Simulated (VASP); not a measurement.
Set up this calculation in VASP 6.6.1, as the native input.

| Property | Result |
| --- | --- |
| Task | single point |
| Functional | PBE |
| Potentials or basis | VASP PAW PBE potentials, release 64 (Ga_d, As) |
| Cutoff | 500 eV |
| k mesh | 7 × 7 × 7 |
| Occupations | fermi-dirac, width 0.01 eV |
| Spin | no spin polarisation |
| Dipole correction | no |
| Further INCAR settings | ALGO = Normal; EDIFF = 1e-06; NBANDS = 16 |

The structure of GaAs lies in POSCAR:

```
GaAs
1.0
    3.0149155835      0.0000000000      0.0000000000
    0.0000000000      3.0149155835      0.0000000000
    0.0000000000      0.0000000000      3.0149155835
Ga As
1 1
Direct
    0.0000000000      0.0000000000      0.0000000000
    0.5000000000      0.5000000000      0.5000000000
```

One way to write it, as run:

INCAR

```
SYSTEM = GaAs
ALGO     = Normal         ! electronic algorithm
EDIFF    = 1E-6           ! SCF threshold, eV
ENCUT    = 500            ! plane-wave cutoff, eV
GGA      = PE             ! functional
GGA_COMPAT= .FALSE.      
ISIF     = 2              ! what is computed and relaxed
ISMEAR   = -1             ! smearing method
LASPH    = .TRUE.         ! aspherical terms in the spheres
LCHARG   = .FALSE.        ! write CHGCAR
LREAL    = .FALSE.        ! projectors in reciprocal space
LWAVE    = .FALSE.        ! write WAVECAR
NBANDS   = 16             ! bands
NELM     = 120            ! most SCF steps
PREC     = Accurate       ! precision mode
SIGMA    = 0.01           ! smearing width, eV
```

KPOINTS

```
k-points
0
G
  7 7 7
  0 0 0
```

Potentials or basis: VASP PAW PBE potentials, release 64 (Ga_d, As).

Launch:

```console
$ cat potpaw_PBE.64/Ga_d/POTCAR potpaw_PBE.64/As/POTCAR > POTCAR
$ mpirun -np 1 vasp_std > vasp.out
```

Results of the run:

- Pressure: 46.0 GPa
- Band gap on the k mesh: zero (band 9 reaches 11.71 eV, above the bottom of band 10 at 7.85 eV)

Run time: 4.2 s on 1 thread of Intel(R) Xeon(R) Platinum 8488C (Sapphire Rapids) (shared host), peak memory 0.14 GiB.
